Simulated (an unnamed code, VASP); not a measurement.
## Two plane-wave programs on Si

```
Si
1.0
     3.82000    0.00000    0.00000
    -1.91000    3.30822    0.00000
     0.00000    0.00000    6.32000
Si
4
Direct
  0.33333 0.66667 0.00000
  0.66667 0.33333 0.50000
  0.33333 0.66667 0.37400
  0.66667 0.33333 0.87400
```

Alike in both runs: task relaxation of cell and atoms; functional LDA; k mesh 9 × 9 × 6; occupations gaussian, width 0.02 eV; no spin polarisation.

|  | VASP | unnamed code |
| --- | --- | --- |
| version | VASP 6.6.1 | unnamed code |
| potentials or method | VASP PAW LDA potentials, release 64 (Si), cutoff 600 eV | scalar-relativistic, plane waves, PAW |
| valence electrons in the cell | 16 | 16 |

```tsv
	VASP	unnamed code	unnamed code less VASP
gap on the k mesh at the Fermi level, each at its own relaxed structure (eV)	0.31	0.31	+0.003
relaxed volume (Å³/atom)	19.70	19.68	-0.014
relaxed cell length with the largest relative difference (Å)	3.803	3.802	-0.0009
```

LDA's correlation is that of Perdew and Zunger in VASP and of Perdew and Wang (1992) in the unnamed code.

How long it took:

|  | VASP | unnamed code |
| --- | --- | --- |
| wall time | not given | 4.2 s |
| run on | 1 core | 4 threads |
| processor | Intel Xeon 8259CL | Intel Xeon Platinum 8488C (Sapphire Rapids) |
| launch command | `mpirun -np 1 vasp_std > vasp.out` | `dft run input.yaml --threads 4 --pin off --max-ram 10240MiB --backend cpu --events-out ev --progress --plain --runs-dir out` |

Each run was timed once on a host shared with other jobs, which can slow it. The unnamed code's time covers its whole relaxation, of 5 steps. The unnamed code was a development build. These times show the scale of the cost.
